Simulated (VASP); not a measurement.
Crystal: Sb.

```
CELL_PARAMETERS angstrom
6.01350 0.00000 0.00000
0.00000 6.01350 0.00000
0.00000 0.00000 6.01350
ATOMIC_POSITIONS crystal
Sb 0.00000 0.00000 0.00000
Sb 0.50000 0.50000 0.50000
Sb 0.25000 0.00000 0.50000
Sb 0.75000 0.00000 0.50000
Sb 0.50000 0.25000 0.00000
Sb 0.50000 0.75000 0.00000
Sb 0.00000 0.50000 0.25000
Sb 0.00000 0.50000 0.75000
```

- Program: VASP 6.6.1
- Task: relaxation of cell and atoms
- Functional: r2SCAN
- Potentials or basis: VASP PAW PBE potentials, release 64 (Sb)
- Cutoff: 600 eV
- k mesh: 4 × 4 × 4
- Occupations: fermi-dirac, width 0.1 eV
- Spin: no spin polarisation

At the start: pressure 1.2 GPa; volume 27.18 Å³/atom.

Where does the relaxation end?

Over 3 steps the energy falls by 2.0 meV/atom and the volume is 27.73 Å³/atom (+2.0 %); space group Pm-3n (No. 223, to 0.1 Å) before and after.

The path:
```csv
step,energy change (eV),largest force (eV/Å),pressure (GPa),volume (Å³)
1,0.0000,0.0000,1.22,217.46
2,-0.0126,0.0000,-0.54,224.03
3,-0.0163,0.0000,0.00,221.85
```

Final structure:
```cif
data_structure
_symmetry_space_group_name_H-M 'P 1'
_symmetry_Int_Tables_number 1
_cell_length_a 6.0537
_cell_length_b 6.0537
_cell_length_c 6.0537
_cell_angle_alpha 90.000
_cell_angle_beta 90.000
_cell_angle_gamma 90.000
_cell_volume 221.85
loop_
_atom_site_label
_atom_site_type_symbol
_atom_site_fract_x
_atom_site_fract_y
_atom_site_fract_z
_atom_site_occupancy
Sb1 Sb 0.00000 0.00000 0.00000 1
Sb2 Sb 0.50000 0.50000 0.50000 1
Sb3 Sb 0.25000 0.00000 0.50000 1
Sb4 Sb 0.75000 0.00000 0.50000 1
Sb5 Sb 0.50000 0.25000 0.00000 1
Sb6 Sb 0.50000 0.75000 0.00000 1
Sb7 Sb 0.00000 0.50000 0.25000 1
Sb8 Sb 0.00000 0.50000 0.75000 1
```

Caveat: the highest band is partly filled, so the run has too few bands; the PAW data sets were made with another functional, which shifts forces and pressure a little.

The r2SCAN cell relaxation behind this (8 atoms in its input) needed 6.2 min (wall time) on one MPI rank of AMD EPYC 9R45 (Zen 5). Launch command: `mpirun -np 1 vasp_std > vasp.out`. The host was shared with other jobs, which can slow a run.
